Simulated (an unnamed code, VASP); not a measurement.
## Pt in VASP and in the unnamed code

```
CELL_PARAMETERS angstrom
4.30069 0.00000 0.00000
-2.15034 3.72450 0.00000
0.00000 0.00000 4.92487
ATOMIC_POSITIONS crystal
Pt 0.00000 0.00000 0.25000
Pt 0.00000 0.00000 0.75000
Pt 0.33333 0.66667 0.75000
Pt 0.66667 0.33333 0.25000
```

Alike in both runs: functional PBEsol; k mesh 6 × 6 × 2; occupations gaussian, width 0.1 eV; no spin polarisation.

The unnamed code relaxed the structure, and its values are those at the end. VASP's run is a single point on that final structure, the one shown.

```csv
,VASP,unnamed code
version,VASP 6.6.1,unnamed code
potentials or method,"VASP PAW PBE potentials, release 64 (Pt)","scalar-relativistic, plane waves, PAW"
plane-wave cutoff (eV),520,420
valence electrons in the cell,40,72
```

VASP gave:

| Quantity | Value |
| --- | --- |
| gap on the k mesh at the Fermi level (eV) | none |
| pressure (GPa) | -0.5 |

Problem. Estimate the unnamed code's values.

Solution. gap on the k mesh at the Fermi level (eV): none; pressure (GPa): -0.1.

VASP's potentials were made for PBE, not for PBEsol. A gap of «none» marks a metal or a gap that the smearing closes. VASP's potentials hold 40 valence electrons a cell and the unnamed code's 72, so a difference there can come from the potentials and not from the codes.

The k mesh is coarse, so the values compare programs but aren't converged. Neither program's run includes spin-orbit coupling.
